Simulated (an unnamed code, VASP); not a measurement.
**Two plane-wave programs on Ca2Ir**

Contents of INCAR:

```
ALGO = Fast
EDIFF = 1E-6
EDIFFG = -0.04
ENCUT = 600
GGA = PE
IBRION = 2
ISIF = 3
ISMEAR = 0
LASPH = T
LCHARG = F
LREAL = F
LWAVE = F
NELM = 100
NSW = 90
PREC = Accurate
SIGMA = 0.1
```

Contents of KPOINTS:

```
k-points
0
Gamma
  6 6 6
```

File POSCAR:

```
Ca2Ir
1.0
    0.0000000000      2.9963092200      2.9963092200
    2.9963092200      0.0000000000      2.9963092200
    2.9963092200      2.9963092200      0.0000000000
Ca Ir
2 1
Direct
    0.2500000000      0.2500000000      0.2500000000
    0.7500000000      0.7500000000      0.7500000000
    0.0000000000      0.0000000000      0.0000000000
```

Input for the unnamed code:

```yaml
crystal:
  lattice:
    - [0.0, 2.99630922, 2.99630922]
    - [2.99630922, 0.0, 2.99630922]
    - [2.99630922, 2.99630922, 0.0]
  atoms:
    - { symbol: Ca, position: [0.25, 0.25, 0.25] }
    - { symbol: Ca, position: [0.75, 0.75, 0.75] }
    - { symbol: Ir, position: [0.0, 0.0, 0.0] }
basis:
  ecutwfc: 420
kpoints:
  mp_grid: { grid: [6, 6, 6] }
hamiltonian:
  xc: pbe
scf:
  occupations: { method: gaussian, width: 0.1 }
  lower_state_search: "off"
output:
  forces: true
  stress: true
  eigenvalues: true
relax:
  adjacent_minimum: "off"
  f_tol: 0.04
  max_steps: 70
  cell: { stress_tol: 0.4 }
```

Change from the starting cell: species swapped into the CaF2 type (Fm-3m, No. 225).

Alike in both runs: task relaxation of cell and atoms; functional PBE; k mesh 6 × 6 × 6; occupations gaussian, width 0.1 eV; no spin polarisation.

|  | VASP | unnamed code |
| --- | --- | --- |
| version | VASP 6.6.1 | unnamed code |
| potentials or method | VASP PAW PBE potentials, release 64 (Ca_sv, Ir), cutoff 600 eV | scalar-relativistic, plane waves, PAW |
| valence electrons in the cell | 29 | 37 |

|  | VASP | unnamed code | unnamed code less VASP |
| --- | --- | --- | --- |
| gap on the k mesh at the Fermi level, each at its own relaxed structure (eV) | none | none | - |
| relaxed volume (Å³/atom) | 27.33 | 26.96 | -0.363 |
| relaxed length of the cell vector where the two differ most in proportion (Å) | 4.876 | 4.854 | -0.0217 |

A gap of «none» marks a metal or a gap that the smearing closes. VASP's potentials hold 29 valence electrons a cell and the unnamed code's 37, so a difference there can come from the potentials and not from the codes.

Neither program's run includes spin-orbit coupling. Noted on VASP's run: the volume moved by over 15 %.

Run times:

- unnamed code: 14 s of wall time on 1 thread of an Intel Xeon Platinum 8259CL (Skylake/Cascade Lake), started by `dft run input.yaml --threads 1 --pin off --max-ram 2560MiB --backend cpu --events-out ev --progress --plain --runs-dir out`.

Each run was timed once on a host shared with other jobs, which can slow it. The unnamed code's time covers its whole relaxation, of 8 steps. The unnamed code was a development build.
